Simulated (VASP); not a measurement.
# TiO2 in VASP: further runs

TiO2 is run at these levels: PBE+U; tasks: single point.

Everything below comes from runs of VASP 6.6.1. Logs are shortened: lines on timing, memory, paths and dates and some standing lists are left out, and cuts for length are marked.

### 1 The cell of the first run

The typed cell holds 6 atoms: a = 3.878 Å, b = 3.878 Å, c = 5.673 Å, α = 109.98°, β = 109.98°, γ = 90.00°.

### 2 Single point, PBE+U (atoms shifted along a free coordinate)

File INCAR:

```
SYSTEM = TiO2
PREC = Accurate
ENCUT = 520
EDIFF = 1E-7
ISMEAR = 0
SIGMA = 0.05
LREAL = .False.
LASPH = .True.
NELM = 150
ALGO = Normal
ISIF = 2
LWAVE = .False.
LCHARG = .True.
LMAXMIX = 4
LDAU = .True.
LDAUTYPE = 2
LDAUL = 2 -1
LDAUU = 4 0
LDAUJ = 0 0
LDAUPRINT = 1
GGA = PE
LELF = .True.
LVHAR = .True.
NBANDS = 33
```

File KPOINTS:

```
regular mesh
0
Gamma
  6 6 6
  0 0 0
```

File POSCAR:

```
TiO2
1.0
    2.7418066933     -2.7418828846     -0.0204594682
    2.7418066933      2.7418828846     -0.0204594682
   -2.7046110895      0.0000000000      4.9872511229
Ti O
2 4
Direct
    0.1250069486      0.8749930514      0.2500000000
    0.8749930514      0.1250069486      0.7500000000
    0.3455605588      0.0955838341      0.6911308395
    0.6544394412      0.9044161659      0.3088691605
    0.9044161659      0.6544394412      0.8088691605
    0.0955838341      0.3455605588      0.1911308395
```

Potentials or basis: VASP PAW PBE potentials, release 64 (Ti_sv, O).

Run with:

```sh
> cat potpaw_PBE.64/Ti_sv/POTCAR potpaw_PBE.64/O/POTCAR > POTCAR
> mpirun -np 1 vasp_std > vasp.out
```

OUTCAR:

```text
SYSTEM = TiO2
   PREC = Accurate
   ENCUT = 520
   EDIFF = 1E-7
   ISMEAR = 0
   LREAL = .False.
   LASPH = .True.
   NELM = 150
   ISIF = 2
   GGA = PE

 ion  position               nearest neighbor table
   1  0.125  0.875  0.250-   4 1.96   6 1.96   6 1.96   4 1.96   3 2.19   5 2.19
   2  0.875  0.125  0.750-   5 1.96   3 1.96   5 1.96   3 1.96   6 2.19   4 2.19
   3  0.346  0.096  0.691-   2 1.96   2 1.96   1 2.19
   4  0.654  0.904  0.309-   1 1.96   1 1.96   2 2.19
   5  0.904  0.654  0.809-   2 1.96   2 1.96   1 2.19
   6  0.096  0.346  0.191-   1 1.96   1 1.96   2 2.19

  LATTYP: Found a base centered monoclinic cell.
 ALAT       =     5.4837660538
 B/A-ratio  =     0.9999999481
 C/A-ratio  =     1.0345830160
 COS(beta)  =    -0.4832630161

  Lattice vectors:

 A1 = (   2.7418066933,  -2.7418828846,  -0.0204594682)
 A2 = (   2.7418066933,   2.7418828846,  -0.0204594682)
 A3 = (  -2.7046110895,   0.0000000000,   4.9872511229)

Analysis of symmetry for initial positions (statically):
=====================================================================
 Subroutine PRICEL returns:
 Original cell was already a primitive cell.

 Routine SETGRP: Setting up the symmetry group for a
 base centered monoclinic supercell.

 Subroutine GETGRP returns: Found  4 space group operations
 (whereof  2 operations were pure point group operations)
 out of a pool of  4 trial point group operations.

The static configuration has the point symmetry S_2 .
 The point group associated with its full space group is C_2h.

Analysis of symmetry for dynamics (positions and initial velocities):
=====================================================================
 Subroutine PRICEL returns:
 Original cell was already a primitive cell.

 Routine SETGRP: Setting up the symmetry group for a
 base centered monoclinic supercell.

 Subroutine GETGRP returns: Found  4 space group operations
 (whereof  2 operations were pure point group operations)
 out of a pool of  4 trial point group operations.

The dynamic configuration has the point symmetry S_2 .
 The point group associated with its full space group is C_2h.

 Subroutine INISYM returns: Found  4 space group operations
 (whereof  2 operations are pure point group operations),
 and found     1 'primitive' translations

----------------------------------------------------------------------------------------

                                     Primitive cell

  volume of cell :      74.6820

  direct lattice vectors                    reciprocal lattice vectors
     2.741806693 -2.741882885 -0.020459468     0.183102468 -0.182356439  0.099297379
     2.741806693  2.741882885 -0.020459468     0.183102468  0.182356439  0.099297379
    -2.704611090  0.000000000  4.987251123     0.001502302  0.000000000  0.201325965

  length of vectors
     3.877608062  3.877608062  5.673411223     0.276839943  0.276839943  0.201331570

  position of ions in fractional coordinates (direct lattice)
     0.125006949  0.874993051  0.250000000
     0.874993051  0.125006949  0.750000000
     0.345560559  0.095583834  0.691130839
     0.654439441  0.904416166  0.308869161
     0.904416166  0.654439441  0.808869161
     0.095583834  0.345560559  0.191130839

  ion indices of the primitive-cell ions
   primitive index   ion index
[... 112 lines left out ...]
   LRPA    =     F    only Hartree local field effects (RPA)
 non-spin polarized calculation
 Gauss-broadening in eV      SIGMA  =   0.05
  energy-cutoff  :      520.00
  volume of cell :       74.68
 maximum number of plane-waves:      2029
 NGX is ok and might be reduce to    30

atom =   1  type =  1  l = 2

 onsite density matrix

spin component  1

  0.2546 -0.0012 -0.0000 -0.0000  0.0000
 -0.0012  0.0906  0.0000  0.0000 -0.0000
 -0.0000  0.0000  0.2066  0.0015  0.0000
 -0.0000  0.0000  0.0015  0.0906 -0.0002
  0.0000 -0.0000  0.0000 -0.0002  0.1210

spin component  2

  0.2546 -0.0012 -0.0000 -0.0000  0.0000
 -0.0012  0.0906  0.0000  0.0000 -0.0000
 -0.0000  0.0000  0.2066  0.0015  0.0000
 -0.0000  0.0000  0.0015  0.0906 -0.0002
  0.0000 -0.0000  0.0000 -0.0002  0.1210

 occupancies and eigenvectors

  o =  0.0906  v =  0.0075  1.0000  0.0000 -0.0000 -0.0000  0.0000  0.0000  0.0000  0.0000  0.0000      0.0000  0.0000  0.0000  0.0000  0.0000  0.0000  0.0000  0.0000  0.0000  0.0000
  o =  0.0906  v =  0.0000  0.0000  0.0000  0.0000  0.0000  0.0075  1.0000  0.0000 -0.0000 -0.0000      0.0000  0.0000  0.0000  0.0000  0.0000  0.0000  0.0000  0.0000  0.0000  0.0000
  o =  0.0906  v = -0.0000 -0.0000  0.0130 -0.9999 -0.0075  0.0000  0.0000  0.0000  0.0000  0.0000      0.0000  0.0000  0.0000  0.0000  0.0000  0.0000  0.0000  0.0000  0.0000  0.0000
  o =  0.0906  v =  0.0000  0.0000  0.0000  0.0000  0.0000 -0.0000 -0.0000  0.0130 -0.9999 -0.0075      0.0000  0.0000  0.0000  0.0000  0.0000  0.0000  0.0000  0.0000  0.0000  0.0000
  o =  0.1210  v = -0.0000 -0.0000  0.0000 -0.0075  1.0000  0.0000  0.0000  0.0000  0.0000  0.0000      0.0000  0.0000  0.0000  0.0000  0.0000  0.0000  0.0000  0.0000  0.0000  0.0000
  o =  0.1210  v =  0.0000  0.0000  0.0000  0.0000  0.0000 -0.0000 -0.0000  0.0000 -0.0075  1.0000      0.0000  0.0000  0.0000  0.0000  0.0000  0.0000  0.0000  0.0000  0.0000  0.0000
  o =  0.2066  v =  0.0000  0.0000  0.0000  0.0000  0.0000 -0.0000 -0.0000 -0.9999 -0.0130 -0.0000      0.0000  0.0000  0.0000  0.0000  0.0000  0.0000  0.0000  0.0000  0.0000  0.0000
  o =  0.2066  v = -0.0000 -0.0000 -0.9999 -0.0130 -0.0000  0.0000  0.0000  0.0000  0.0000  0.0000      0.0000  0.0000  0.0000  0.0000  0.0000  0.0000  0.0000  0.0000  0.0000  0.0000
  o =  0.2546  v = -1.0000  0.0075  0.0000  0.0000 -0.0000  0.0000  0.0000  0.0000  0.0000  0.0000      0.0000  0.0000  0.0000  0.0000  0.0000  0.0000  0.0000  0.0000  0.0000  0.0000
  o =  0.2546  v =  0.0000  0.0000  0.0000  0.0000  0.0000 -1.0000  0.0075  0.0000  0.0000 -0.0000      0.0000  0.0000  0.0000  0.0000  0.0000  0.0000  0.0000  0.0000  0.0000  0.0000

atom =   2  type =  1  l = 2

 onsite density matrix

spin component  1

  0.2546 -0.0012 -0.0000 -0.0000  0.0000
 -0.0012  0.0906  0.0000  0.0000 -0.0000
 -0.0000  0.0000  0.2066  0.0015  0.0000
 -0.0000  0.0000  0.0015  0.0906 -0.0002
  0.0000 -0.0000  0.0000 -0.0002  0.1210

spin component  2

  0.2546 -0.0012 -0.0000 -0.0000  0.0000
 -0.0012  0.0906  0.0000  0.0000 -0.0000
 -0.0000  0.0000  0.2066  0.0015  0.0000
 -0.0000  0.0000  0.0015  0.0906 -0.0002
  0.0000 -0.0000  0.0000 -0.0002  0.1210

 occupancies and eigenvectors

  o =  0.0906  v =  0.0075  1.0000  0.0000 -0.0000 -0.0000  0.0000  0.0000  0.0000  0.0000  0.0000      0.0000  0.0000  0.0000  0.0000  0.0000  0.0000  0.0000  0.0000  0.0000  0.0000
  o =  0.0906  v =  0.0000  0.0000  0.0000  0.0000  0.0000  0.0075  1.0000  0.0000 -0.0000 -0.0000      0.0000  0.0000  0.0000  0.0000  0.0000  0.0000  0.0000  0.0000  0.0000  0.0000
  o =  0.0906  v = -0.0000 -0.0000  0.0130 -0.9999 -0.0075  0.0000  0.0000  0.0000  0.0000  0.0000      0.0000  0.0000  0.0000  0.0000  0.0000  0.0000  0.0000  0.0000  0.0000  0.0000
  o =  0.0906  v =  0.0000  0.0000  0.0000  0.0000  0.0000 -0.0000 -0.0000  0.0130 -0.9999 -0.0075      0.0000  0.0000  0.0000  0.0000  0.0000  0.0000  0.0000  0.0000  0.0000  0.0000
  o =  0.1210  v = -0.0000 -0.0000  0.0000 -0.0075  1.0000  0.0000  0.0000  0.0000  0.0000  0.0000      0.0000  0.0000  0.0000  0.0000  0.0000  0.0000  0.0000  0.0000  0.0000  0.0000
  o =  0.1210  v =  0.0000  0.0000  0.0000  0.0000  0.0000 -0.0000 -0.0000  0.0000 -0.0075  1.0000      0.0000  0.0000  0.0000  0.0000  0.0000  0.0000  0.0000  0.0000  0.0000  0.0000
  o =  0.2066  v =  0.0000  0.0000  0.0000  0.0000  0.0000 -0.0000 -0.0000 -0.9999 -0.0130 -0.0000      0.0000  0.0000  0.0000  0.0000  0.0000  0.0000  0.0000  0.0000  0.0000  0.0000
  o =  0.2066  v = -0.0000 -0.0000 -0.9999 -0.0130 -0.0000  0.0000  0.0000  0.0000  0.0000  0.0000      0.0000  0.0000  0.0000  0.0000  0.0000  0.0000  0.0000  0.0000  0.0000  0.0000
  o =  0.2546  v = -1.0000  0.0075  0.0000  0.0000 -0.0000  0.0000  0.0000  0.0000  0.0000  0.0000      0.0000  0.0000  0.0000  0.0000  0.0000  0.0000  0.0000  0.0000  0.0000  0.0000
  o =  0.2546  v =  0.0000  0.0000  0.0000  0.0000  0.0000 -1.0000  0.0075  0.0000  0.0000 -0.0000      0.0000  0.0000  0.0000  0.0000  0.0000  0.0000  0.0000  0.0000  0.0000  0.0000

 number of electron      47.9999999 magnetization

 Free energy of the ion-electron system (eV)
  ---------------------------------------------------
  ext. energy  EPLUGINS =         0.00000000
  ---------------------------------------------------
  free energy    TOTEN  =       -47.95320833 eV

  energy without entropy =      -47.95320833  energy(sigma->0) =      -47.95320833

 E-fermi :   3.5880     XC(G=0): -10.3529

 val. band max:        3.1906303383   @ k =   0.5000   0.5000  -0.0000
 cond. band min:       5.1986287888   @ k =   0.0000   0.0000   0.0000
 fundamental gap:      2.0079984506
 Fermi energy:         3.5880456615

 k-point     1 :       0.0000    0.0000    0.0000
  band No.  band energies     occupation
      1     -55.0581      2.00000
      2     -55.0261      2.00000
      3     -31.3639      2.00000
      4     -31.1584      2.00000
      5     -31.1584      2.00000
      6     -31.1560      2.00000
[... 853 lines left out ...]
     32       7.8496      0.00000
     33       8.3626      0.00000

 [... further k-points ...]

------------------------ aborting loop because EDIFF is reached ----------------------------------------

  FORCE on cell =-STRESS in cart. coord.  units (eV):
  Direction    XX          YY          ZZ          XY          YZ          ZX
  --------------------------------------------------------------------------------------
  -------------------------------------------------------------------------------------
  Total       -1.7721746     -1.7721113     -8.5749156      0.0000000      0.0000000     -0.0512382
  in kB      -38.0190406    -38.0176823   -183.9604648      0.0000000      0.0000000     -1.0992292
  external PRESSURE =     -86.6657293 kB  Pullay stress =       0.0000000 kB

 VOLUME and BASIS-vectors are now :
 -----------------------------------------------------------------------------
  energy-cutoff  :      520.00
  volume of cell :       74.68
      direct lattice vectors                 reciprocal lattice vectors
     2.741806693 -2.741882885 -0.020459468     0.183102468 -0.182356439  0.099297379
     2.741806693  2.741882885 -0.020459468     0.183102468  0.182356439  0.099297379
    -2.704611090  0.000000000  4.987251123     0.001502302  0.000000000  0.201325965

 POSITION                                       TOTAL-FORCE (eV/Angst)
 -----------------------------------------------------------------------------------
      2.06565      2.05637      1.22635         0.000000      0.000178     -0.000000
      0.71335     -2.05637      3.71998        -0.000000     -0.000178      0.000000
     -0.65971     -0.68541      3.43782        -0.011602     -0.000126     -1.484043
      3.43871      0.68541      1.50851         0.011602      0.000126      1.484043
      2.08640     -0.68541      4.00214         0.011602     -0.000126      1.484043
      0.69260      0.68541      0.94419        -0.011602      0.000126     -1.484043
 -----------------------------------------------------------------------------------
    total drift:                               -0.000000     -0.000000      0.000000

  FREE ENERGIE OF THE ION-ELECTRON SYSTEM (eV)
  ---------------------------------------------------
  free  energy   TOTEN  =       -47.9532083270 eV

  energy  without entropy=      -47.9532083270  energy(sigma->0) =      -47.95320833
```

Run time: 3.2 min. Hardware: 1 thread of AMD EPYC 7R13, shared host; peak memory 0.27 GiB.

What came out:

```yaml
Free_energy: -47.9532 eV
Pressure: -8.7 GPa
Largest_force: 1.484 eV/Å
Band_gap_on_the_k_mesh: 2.01 eV (least direct gap 2.66 eV)
```

Forces on the atoms (eV/Å):
```
Ti   0.000  0.000  0.000
Ti   0.000  0.000  0.000
O   -0.012  0.000 -1.484
O    0.012  0.000  1.484
O    0.012  0.000  1.484
O   -0.012  0.000 -1.484
```

Stress tensor (GPa, compression positive):
```
 -3.80   0.00  -0.11
  0.00  -3.80   0.00
 -0.11   0.00 -18.40
```

Levels at points of the mesh, in eV from the valence-band top:
```tsv
k point	band 21	band 22	band 23	band 24	band 25	band 26	band 27	band 28
(0.00, 0.00, 0.00)	-1.00	-1.00	-0.70	-0.70	2.01	2.59	3.01	3.01
(0.50, 0.00, 0.00)	-1.97	-1.57	-1.17	-0.96	2.77	2.99	3.19	3.43
(0.50, 0.50, 0.00)	-2.50	-2.50	0.00	0.00	3.19	3.19	3.57	3.57
(0.00, 0.00, 0.50)	-1.59	-1.59	-0.49	-0.49	2.29	2.29	2.99	2.99
(0.50, 0.00, 0.50)	-1.97	-1.57	-1.17	-0.96	2.77	2.99	3.19	3.43
(0.50, 0.50, 0.50)	-2.50	-2.50	0.00	0.00	3.19	3.19	3.57	3.57
```

Eigenvalues of the final occupation matrices:
```csv
site,spin,trace,eigenvalues
site 1 d,1,0.76,0.09 0.09 0.12 0.21 0.25
site 1 d,2,0.76,0.09 0.09 0.12 0.21 0.25
site 2 d,1,0.76,0.09 0.09 0.12 0.21 0.25
site 2 d,2,0.76,0.09 0.09 0.12 0.21 0.25
```

Caveat: the cell differs from its parent crystal (atoms shifted along a free coordinate); the stress differs along the axes, from -18 to -4 GPa; forces of over 1 eV/Å act on the atoms, so gaps and moduli don't describe the material at rest. A k mesh can miss the band edges.

(Part 1 of 2 ends here.)
